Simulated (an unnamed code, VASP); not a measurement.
## Two plane-wave programs on H4C19

The input INCAR:

```
SYSTEM = H4C19
ALGO     = Normal         ! electronic algorithm
EDIFF    = 1E-6           ! SCF threshold, eV
EDIFFG   = -0.03          ! ionic threshold
ENCUT    = 520            ! plane-wave cutoff, eV
GGA      = PE             ! functional
IBRION   = 2              ! ionic algorithm
ISIF     = 2              ! what is computed and relaxed
ISMEAR   = 0              ! smearing method
IVDW     = 12             ! dispersion correction
LASPH    = .True.         ! aspherical terms in the spheres
LCHARG   = .False.        ! write CHGCAR
LREAL    = Auto         
LWAVE    = .False.        ! write WAVECAR
NELM     = 100            ! most SCF steps
NSW      = 80             ! ionic steps
PREC     = Accurate       ! precision mode
SIGMA    = 0.02           ! smearing width, eV
```

File KPOINTS:

```
k-points
0
Gamma
  2 2 1
  0 0 0
```

File POSCAR:

```
H4C19
1.0
    7.3980000000      0.0000000000      0.0000000000
   -3.6990000000      6.4068560000      0.0000000000
    0.0000000000      0.0000000000     13.0000000000
C H
19 4
Direct
    0.0000000000      0.0000000000      0.0769231000
    0.2222222000      0.1111111000      0.0769231000
    0.0000000000      0.3333333000      0.0769231000
    0.2222222000      0.4444444000      0.0769231000
    0.0000000000      0.6666667000      0.0769231000
    0.2222222000      0.7777778000      0.0769231000
    0.3333333000      0.0000000000      0.0769231000
    0.5555556000      0.1111111000      0.0769231000
    0.3333333000      0.3333333000      0.0769231000
    0.5555556000      0.4444444000      0.0769231000
    0.3333333000      0.6666667000      0.0769231000
    0.5555556000      0.7777778000      0.0769231000
    0.6666667000      0.0000000000      0.0769231000
    0.8888889000      0.1111111000      0.0769231000
    0.6666667000      0.3333333000      0.0769231000
    0.8888889000      0.4444444000      0.0769231000
    0.6666667000      0.6666667000      0.0769231000
    0.8888889000      0.7777778000      0.0769231000
    0.6689685000      0.6613417000      0.2446154000
    0.8255027000      0.7713404000      0.2169231000
    0.5582813000      0.7071150000      0.2169231000
    0.6216017000      0.5045019000      0.2169231000
    0.6689685000      0.6613417000      0.3284615000
```

Input for the unnamed code:

```yaml
crystal:
  lattice:
    - [7.398, 0.0, 0.0]
    - [-3.699, 6.406856, 0.0]
    - [0.0, 0.0, 13.0]
  atoms:
    - { symbol: C, position: [0.0, 0.0, 0.0769231] }
    - { symbol: C, position: [0.2222222, 0.1111111, 0.0769231] }
    - { symbol: C, position: [0.0, 0.3333333, 0.0769231] }
    - { symbol: C, position: [0.2222222, 0.4444444, 0.0769231] }
    - { symbol: C, position: [0.0, 0.6666667, 0.0769231] }
    - { symbol: C, position: [0.2222222, 0.7777778, 0.0769231] }
    - { symbol: C, position: [0.3333333, 0.0, 0.0769231] }
    - { symbol: C, position: [0.5555556, 0.1111111, 0.0769231] }
    - { symbol: C, position: [0.3333333, 0.3333333, 0.0769231] }
    - { symbol: C, position: [0.5555556, 0.4444444, 0.0769231] }
    - { symbol: C, position: [0.3333333, 0.6666667, 0.0769231] }
    - { symbol: C, position: [0.5555556, 0.7777778, 0.0769231] }
    - { symbol: C, position: [0.6666667, 0.0, 0.0769231] }
    - { symbol: C, position: [0.8888889, 0.1111111, 0.0769231] }
    - { symbol: C, position: [0.6666667, 0.3333333, 0.0769231] }
    - { symbol: C, position: [0.8888889, 0.4444444, 0.0769231] }
    - { symbol: C, position: [0.6666667, 0.6666667, 0.0769231] }
    - { symbol: C, position: [0.8888889, 0.7777778, 0.0769231] }
    - { symbol: C, position: [0.6689685, 0.6613417, 0.2446154] }
    - { symbol: H, position: [0.8255027, 0.7713404, 0.2169231] }
    - { symbol: H, position: [0.5582813, 0.707115, 0.2169231] }
    - { symbol: H, position: [0.6216017, 0.5045019, 0.2169231] }
    - { symbol: H, position: [0.6689685, 0.6613417, 0.3284615] }
basis:
  ecutwfc: 420.0
kpoints:
  mp_grid: { grid: [2, 2, 1] }
hamiltonian:
  xc: pbe
  dispersion: d3bj
scf:
  occupations: { method: gaussian, width: 0.02 }
  lower_state_search: "off"
relax:
  f_tol: 0.03
  max_steps: 60
  adjacent_minimum: "off"
output:
  write_density: true
  write_potential: true
  elf: true
  volumetric_format: npy
```

Alike in both runs: task relaxation of the atoms; functional PBE; dispersion D3(BJ); k mesh 2 × 2 × 1; occupations gaussian, width 0.02 eV; no spin polarisation.

```csv
,VASP,unnamed code
version,VASP 6.6.1,unnamed code
potentials or method,"VASP PAW PBE potentials, release 64 (C, H)","scalar-relativistic, plane waves, PAW"
plane-wave cutoff (eV),520,420
valence electrons in the cell,80,80
```

|  | VASP | unnamed code | unnamed code less VASP |
| --- | --- | --- | --- |
| gap on the k mesh at the Fermi level, each at its own relaxed structure (eV) | 0.21 | 0.22 | +0.007 |

The unnamed code's warnings: xc potential rough in thin density.

The k mesh is coarse, so the values compare programs but aren't converged.

Run times:

|  | unnamed code | VASP |
| --- | --- | --- |
| wall time | 122 s | not given |
| run on | 1 thread | 1 core |
| processor | Arm Neoverse V1 | Intel Xeon 6975P-C (Granite Rapids) |
| launch command | `dft run input.yaml --threads 1 --pin off --max-ram 3072MiB --backend cpu --events-out ev --progress --plain --runs-dir out` | `mpirun -np 1 vasp_std > vasp.out` |

Each run was timed once on a host shared with other jobs, which can slow it. The unnamed code's time covers its whole relaxation, of 13 steps. The unnamed code was a development build.
